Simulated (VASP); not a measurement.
# PtSe2 in VASP: settings compared

The runs below take PtSe2 through single point, with HSE06, r2SCAN.

Program: VASP 6.6.1. These are calculated values, not measurements. Logs are shortened: lines on timing, memory, paths and dates and some standing lists are left out, and cuts for length are marked.

## (1) The cell of the first run

The cell holds a slab with vacuum, 3 atoms: a = 3.703 Å, b = 3.703 Å, c = 30.062 Å, α = 90.00°, β = 90.00°, γ = 120.00°.

## (2) Single point, HSE06

Input file POSCAR:

```
PtSe2
1.0
    3.7027871645      0.0000000000      0.0000000000
   -1.8513935822      3.2067077492      0.0000000000
    0.0000000000      0.0000000000     30.0620632936
Pt Se
1 2
Direct
    0.0000000000      0.0000000000      0.2993806484
    0.3333333333      0.6666666667      0.3432359925
    0.6666666667      0.3333333333      0.2555253042
```

Input file INCAR.step1:

```
PREC     = Accurate       # precision mode
ENCUT    = 520            # plane-wave cutoff, eV
EDIFF    = 1E-5           # SCF threshold, eV
ISMEAR   = 0              # smearing method
SIGMA    = 0.01           # smearing width, eV
LREAL    = F              # projectors in reciprocal space
LASPH    = T              # aspherical terms in the spheres
NELM     = 60             # most SCF steps
ALGO     = Normal         # electronic algorithm
ISIF     = 2              # what is computed and relaxed
LWAVE    = T              # write WAVECAR
LCHARG   = F              # write CHGCAR
LDIPOL   = T            
IDIPOL   = 3            
DIPOL    = 0.5 0.5 0.299
GGA      = PE             # functional
NBANDS   = 18             # bands
```

Input file INCAR.step2:

```
PREC     = Accurate       # precision mode
ENCUT    = 520            # plane-wave cutoff, eV
EDIFF    = 1E-6           # SCF threshold, eV
ISMEAR   = 0              # smearing method
SIGMA    = 0.01           # smearing width, eV
LREAL    = F              # projectors in reciprocal space
LASPH    = T              # aspherical terms in the spheres
NELM     = 60             # most SCF steps
ALGO     = Normal         # electronic algorithm
ISIF     = 2              # what is computed and relaxed
LWAVE    = F              # write WAVECAR
LCHARG   = F              # write CHGCAR
LDIPOL   = T            
IDIPOL   = 3            
DIPOL    = 0.5 0.5 0.299
GGA      = PE             # functional
LHFCALC  = T              # exact exchange
HFSCREEN = 0.2079         # screening, 1/A
PRECFOCK = Normal       
ISTART   = 1            
NBANDS   = 18             # bands
```

Input file KPOINTS:

```
Automatic mesh
0
Gamma
  6 6 1
```

Potentials or basis: VASP PAW PBE potentials, release 64 (Pt, Se).

Run with:

```console
> cat potpaw_PBE.64/Pt/POTCAR potpaw_PBE.64/Se/POTCAR > POTCAR
> cp INCAR.step1 INCAR
> mpirun -np 1 vasp_std > vasp.out
> cp INCAR.step2 INCAR
> mpirun -np 1 vasp_std > vasp.out
```

OUTCAR:

```text
PREC = Accurate
   ENCUT = 520
   EDIFF = 1E-6
   ISMEAR = 0
   LREAL = F
   LASPH = T
   NELM = 60
   ISIF = 2
   GGA = PE
   LHFCALC = T
   HFSCREEN = 0.2079
   PRECFOCK = Normal
   ISTART = 1

 ion  position               nearest neighbor table
   1  0.000  0.000  0.299-   2 2.51   2 2.51   2 2.51   3 2.51   3 2.51   3 2.51
   2  0.333  0.667  0.343-   1 2.51   1 2.51   1 2.51
   3  0.667  0.333  0.256-   1 2.51   1 2.51   1 2.51

  LATTYP: Found a hexagonal cell.
 ALAT       =     3.7027871645
 C/A-ratio  =     8.1187662045

  Lattice vectors:

 A1 = (   3.7027871645,   0.0000000000,   0.0000000000)
 A2 = (  -1.8513935822,   3.2067077492,   0.0000000000)
 A3 = (   0.0000000000,   0.0000000000,  30.0620632936)

Analysis of symmetry for initial positions (statically):
=====================================================================
 Subroutine PRICEL returns:
 Original cell was already a primitive cell.

 Routine SETGRP: Setting up the symmetry group for a
 hexagonal supercell.

 Subroutine GETGRP returns: Found 12 space group operations
 (whereof  6 operations were pure point group operations)
 out of a pool of 24 trial point group operations.

The static configuration has the point symmetry C_3v.
 The point group associated with its full space group is D_3d.

Analysis of symmetry for dynamics (positions and initial velocities):
=====================================================================
 Subroutine PRICEL returns:
 Original cell was already a primitive cell.

 Routine SETGRP: Setting up the symmetry group for a
 hexagonal supercell.

 Subroutine GETGRP returns: Found 12 space group operations
 (whereof  6 operations were pure point group operations)
 out of a pool of 24 trial point group operations.

The dynamic configuration has the point symmetry C_3v.
 The point group associated with its full space group is D_3d.

 Subroutine INISYM returns: Found 12 space group operations
 (whereof  6 operations are pure point group operations),
 and found     1 'primitive' translations

----------------------------------------------------------------------------------------

                                     Primitive cell

  volume of cell :     356.9496

  direct lattice vectors                    reciprocal lattice vectors
     3.702787165  0.000000000  0.000000000     0.270066832  0.155923158  0.000000000
    -1.851393582  3.206707749  0.000000000     0.000000000  0.311846317  0.000000000
     0.000000000  0.000000000 30.062063294     0.000000000  0.000000000  0.033264516

  length of vectors
     3.702787165  3.702787164 30.062063294     0.311846317  0.311846317  0.033264516

  position of ions in fractional coordinates (direct lattice)
     0.000000000  0.000000000  0.299380648
     0.333333333  0.666666667  0.343235992
     0.666666667  0.333333333  0.255525304

  ion indices of the primitive-cell ions
   primitive index   ion index
                 1           1
                 2           2
                 3           3

----------------------------------------------------------------------------------------

 KPOINTS: Automatic mesh

Automatic generation of k-mesh.
 Grid dimensions read from file:
 generate k-points for:    6    6    1

 Generating k-lattice:

  Cartesian coordinates                     Fractional coordinates (reciprocal lattice)
     0.045011139  0.025987193  0.000000000     0.166666667 -0.000000000  0.000000000
     0.000000000  0.051974386  0.000000000     0.000000000  0.166666667  0.000000000
     0.000000000  0.000000000  0.033264516     0.000000000  0.000000000  1.000000000

  Length of vectors
     0.051974386  0.051974386  0.033264516

  Shift w.r.t. Gamma in fractional coordinates (k-lattice)
     0.000000000  0.000000000  0.000000000

 Subroutine IBZKPT returns following result:
 ===========================================

 Found      7 irreducible k-points:

 Following reciprocal coordinates:
            Coordinates               Weight
  0.000000  0.000000  0.000000      1.000000
  0.166667  0.000000  0.000000      6.000000
  0.333333 -0.000000  0.000000      6.000000
  0.500000 -0.000000  0.000000      3.000000
  0.166667  0.166667  0.000000      6.000000
  0.333333  0.166667  0.000000     12.000000
  0.333333  0.333333  0.000000      2.000000
   k-points           NKPTS =      7   k-points in BZ     NKDIM =     36   number of bands    NBANDS=     18
   number of dos      NEDOS =    301   number of ions     NIONS =      3
   total plane-waves  NPLWV = 175616
   dimension x,y,z NGX =    28 NGY =   28 NGZ =  224
   dimension x,y,z NGXF=    56 NGYF=   56 NGZF=  448
   ions per type =               1   2
   NGX,Y,Z   is equivalent  to a cutoff of  12.57, 12.57, 12.39 a.u.
   NGXF,Y,Z  is equivalent  to a cutoff of  25.14, 25.14, 24.77 a.u.
 SYSTEM =  unknown system
   PREC   = accura    normal or accurate (medium, high low for compatibility)
   ISTART =      1    job   : 0-new  1-cont  2-samecut
   ICHARG =      0    charge: 1-file 2-atom 10-const
   ISPIN  =      1    spin polarized calculation?
   LNONCOLLINEAR =      F non collinear calculations
   LSORBIT =      F    spin-orbit coupling
   LASPH  =      T    aspherical Exc in radial PAW
   ENCUT  =  520.0 eV  38.22 Ry    6.18 a.u.   6.88  6.88 55.90*2*pi/ulx,y,z
   NELM   =     60;   NELMIN=  2; NELMDL=  0     # of ELM steps
   EDIFF  = 0.1E-05   stopping-criterion for ELM
   LREAL  =      F    real-space projection
   EDIFFG = 0.1E-04   stopping-criterion for IOM
   NSW    =      0    number of steps for IOM
   IBRION =     -1    ionic relax: 0-MD 1-quasi-New 2-CG
   NFREE  =      0    steps in history (QN), initial steepest desc. (CG)
   ISIF   =      2    stress and relaxation
   ISYM   =      3    0-nonsym 1-usesym 2-fastsym
   POTIM  = 0.5000    time-step for ionic-motion
   TEBEG  =    0.0;   TEEND  =   0.0 temperature during run
   PSTRESS=    0.0 pullay stress
   NELECT =      22.0000    total number of electrons
   NUPDOWN=      -1.0000    fix difference up-down
   EMIN   =  10.00;   EMAX   =-10.00  energy-range for DOS
   EFERMI =   0.00;   METHOD = LEGACY
   ISMEAR =     0;   SIGMA  =   0.01  broadening in eV -4-tet -1-fermi 0-gaus
   EFERMI_NEDOS =   21; number of points for ismear=-14 and -15
   IALGO  =     38    algorithm
   IMIX   =      1    mixing-type and parameters
     AMIX     =   0.40;   BMIX     =  1.00
     AMIX_MAG =   1.60;   BMIX_MAG =  1.00
  volume/ion in A,a.u.               =     118.98       802.94
  Fermi-wavevector in a.u.,A,eV,Ry     =   0.646666  1.222022  5.689644  0.418177
  Thomas-Fermi vector in A             =   1.714723
   LORBIT       =      0    0 simple, 1 ext, 2 COOP (PROOUT), +10 PAW based schemes
   GGA     = PE    functional components
   LHFCALC =     T    Hartree Fock is set to
   PRECFOCK=normal    Normal, Fast or Accurate (Low or Medium for compatibility)
   ENCUT4O =  -1.0   cutoff for four orbital integrals eV
   NKREDX  =     1    reduce k-point grid by
   NKREDY  =     1    reduce k-point grid by
   NKREDZ  =     1    reduce k-point grid by
   AEXX    =    0.2500 exact exchange contribution
   HFSCREEN=    0.2079 screening length (either q_TF or 0.3 A-1)
   HFSCREENC=   0.2079 screening length for correlation (either q_TF or 0.3 A-1)
   ENCUTFOCK=  -1.0 apply spherical cutoff to Coloumb kernel
   IVDW    =     0    specifies the selected vdW correction
   LEPSILON=     F    determine dielectric tensor
   LRPA    =     F    only Hartree local field effects (RPA)
 non-spin polarized calculation
 Gauss-broadening in eV      SIGMA  =   0.01
  energy-cutoff  :      520.00
  volume of cell :      356.95
 maximum number of plane-waves:      9674
 NGX is ok and might be reduce to    28
  NGX = 24; NGY = 24; NGZ =180

 number of electron      22.0000000 magnetization

 dipolmoment           0.000000      0.000000      0.000041 electrons x Angstroem

 Free energy of the ion-electron system (eV)
  ---------------------------------------------------
  ext. energy  EPLUGINS =         0.00000000
  ---------------------------------------------------
  free energy    TOTEN  =       -17.27569351 eV

  energy without entropy =      -17.27569351  energy(sigma->0) =      -17.27569351

 E-fermi :  -4.1994     XC(G=0):  -1.8826

 val. band max:       -4.2479388796   @ k =   0.0000   0.0000   0.0000
 cond. band min:      -2.0477910897   @ k =   0.1667   0.0000   0.0000
 fundamental gap:      2.2001477899
 Fermi energy:        -4.1993555591

 k-point     1 :       0.0000    0.0000    0.0000
  band No.  band energies     occupation
      1     -19.7320      2.00000
      2     -17.7237      2.00000
      3     -10.2176      2.00000
      4     -10.0331      2.00000
      5     -10.0331      2.00000
      6      -7.9697      2.00000
[... 10 lines left out ...]
     17       2.0865      0.00000
     18       2.3776      0.00000

 k-point     2 :       0.1667    0.0000    0.0000
  band No.  band energies     occupation
      1     -19.4055      2.00000
      2     -17.7454      2.00000
      3     -10.1079      2.00000
      4      -9.8853      2.00000
      5      -9.8272      2.00000
      6      -8.3519      2.00000
[... 10 lines left out ...]
     17       2.7331      0.00000
     18       3.0073      0.00000

 k-point     3 :       0.3333   -0.0000    0.0000
  band No.  band energies     occupation
      1     -18.6185      2.00000
      2     -17.8027      2.00000
      3     -10.4259      2.00000
      4      -9.5410      2.00000
      5      -9.4062      2.00000
      6      -8.9228      2.00000
[... 10 lines left out ...]
     17       3.5818      0.00000
     18       3.7783      0.00000

 k-point     4 :       0.5000   -0.0000    0.0000
  band No.  band energies     occupation
      1     -18.1003      2.00000
      2     -17.8551      2.00000
      3     -11.1724      2.00000
      4      -9.5339      2.00000
      5      -8.9663      2.00000
      6      -8.4833      2.00000
[... 10 lines left out ...]
     17       4.6751      0.00000
     18       5.1181      0.00000

 k-point     5 :       0.1667    0.1667    0.0000
  band No.  band energies     occupation
      1     -18.8405      2.00000
      2     -17.7851      2.00000
      3     -10.0214      2.00000
      4      -9.7561      2.00000
      5      -9.4742      2.00000
      6      -8.7157      2.00000
[... 10 lines left out ...]
     17       3.2500      0.00000
     18       3.4846      0.00000

 k-point     6 :       0.3333    0.1667    0.0000
  band No.  band energies     occupation
      1     -18.1299      2.00000
      2     -17.8392      2.00000
      3     -10.6607      2.00000
      4      -9.7635      2.00000
      5      -9.0621      2.00000
      6      -8.5800      2.00000
[... 10 lines left out ...]
     17       4.7337      0.00000
     18       4.8372      0.00000

 k-point     7 :       0.3333    0.3333    0.0000
  band No.  band energies     occupation
      1     -17.8584      2.00000
      2     -17.8584      2.00000
      3     -10.1245      2.00000
      4      -9.8891      2.00000
      5      -9.8890      2.00000
      6      -8.2772      2.00000
[... 10 lines left out ...]
     17       5.3199      0.00000
     18       5.6932      0.00000

------------------------ aborting loop because EDIFF is reached ----------------------------------------

 vacuum level on the upper side and lower side of the slab       (xc-potential included)        -0.025        -0.027

  FORCE on cell =-STRESS in cart. coord.  units (eV):
  Direction    XX          YY          ZZ          XY          YZ          ZX
  --------------------------------------------------------------------------------------
  -------------------------------------------------------------------------------------
  Total       -0.8340860     -0.8340860     -0.7750578     -0.0000000      0.0000000      0.0000000
  in kB       -3.7438160     -3.7438160     -3.4788664     -0.0000000      0.0000000      0.0000000
  external PRESSURE =      -3.6554994 kB  Pullay stress =       0.0000000 kB

 VOLUME and BASIS-vectors are now :
 -----------------------------------------------------------------------------
  energy-cutoff  :      520.00
  volume of cell :      356.95
      direct lattice vectors                 reciprocal lattice vectors
     3.702787165  0.000000000  0.000000000     0.270066832  0.155923158  0.000000000
    -1.851393582  3.206707749  0.000000000     0.000000000  0.311846317  0.000000000
     0.000000000  0.000000000 30.062063294     0.000000000  0.000000000  0.033264516

 POSITION                                       TOTAL-FORCE (eV/Angst)
 -----------------------------------------------------------------------------------
      0.00000      0.00000      9.00000        -0.000000      0.000000     -0.000000
     -0.00000      2.13781     10.31838        -0.000000      0.000000     -0.288614
      1.85139      1.06890      7.68162         0.000000      0.000000      0.288614
 -----------------------------------------------------------------------------------
    total drift:                                0.000000     -0.000000      0.000530

  FREE ENERGIE OF THE ION-ELECTRON SYSTEM (eV)
  ---------------------------------------------------
  free  energy   TOTEN  =       -17.2756935137 eV

  energy  without entropy=      -17.2756935137  energy(sigma->0) =      -17.27569351

 vacuum level on the upper side and lower side of the slab         1.866         1.864
```

Wall time 59 min (1 thread of AMD EPYC 7R43 (Zen 3), shared host); peak memory 0.61 GiB.

Results:

```
Free energy            : -17.2757 eV
Largest force          : 0.289 eV/Å
Band gap on the k mesh : 2.20 eV (least direct gap 2.37 eV)
```

Forces in eV/Å, atoms in the order of the input:
```
Pt   0.000  0.000  0.000
Se   0.000  0.000 -0.289
Se   0.000  0.000  0.289
```

Caveat: the PAW data sets were made with another functional, which shifts forces and pressure a little; spin-orbit coupling is left out, which moves the levels of the heavy elements.

(Continued in part 2 of 2.)
